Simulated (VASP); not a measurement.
**Sn: single point with r2SCAN**

The system is Sn.

```
CELL_PARAMETERS angstrom
0.00000 3.28405 3.28405
3.28405 0.00000 3.28405
3.28405 3.28405 0.00000
ATOMIC_POSITIONS crystal
Sn 0.50000 0.50000 0.50000
Sn 0.75000 0.75000 0.75000
```

This isn't the form of Sn at room conditions, which is tetragonal (white tin).

```json
{
  "Program": "VASP 6.6.1",
  "Task": "single point",
  "Functional": "r2SCAN",
  "Potentials or basis": "VASP PAW PBE potentials, release 64 (Sn_d)",
  "Cutoff": "520 eV",
  "k mesh": "8 × 8 × 8",
  "Occupations": "gaussian, width 0.2 eV",
  "Spin": "no spin polarisation",
  "Dipole correction": "no",
  "Further INCAR settings": "ALGO = Normal; EDIFF = 1e-06; NBANDS = 21"
}
```

```yaml
Pressure: 0.0 GPa
Band_gap_on_the_k_mesh: zero (filled and empty bands touch)
```

Levels at points of the mesh, in eV from the Fermi level:
```
           k point  band 11  band 12  band 13  band 14  band 15  band 16  band 17  band 18
(0.00, 0.00, 0.00)   -10.85    -0.59     0.04     0.04     0.04     2.25     2.25     2.25
(0.50, 0.00, 0.00)    -9.21    -6.42    -1.18    -1.18     0.10     3.39     3.39     6.00
(0.50, 0.50, 0.00)    -7.70    -7.70    -2.52    -2.52     0.99     0.99     7.96     7.96
```

It took 73 s on 1 thread of Intel Xeon 8481C, on a shared host, peak memory 0.23 GiB.

Caveat: the PAW data sets were made with another functional, which shifts forces and pressure a little; spin-orbit coupling is left out, which moves the levels of the heavy elements.
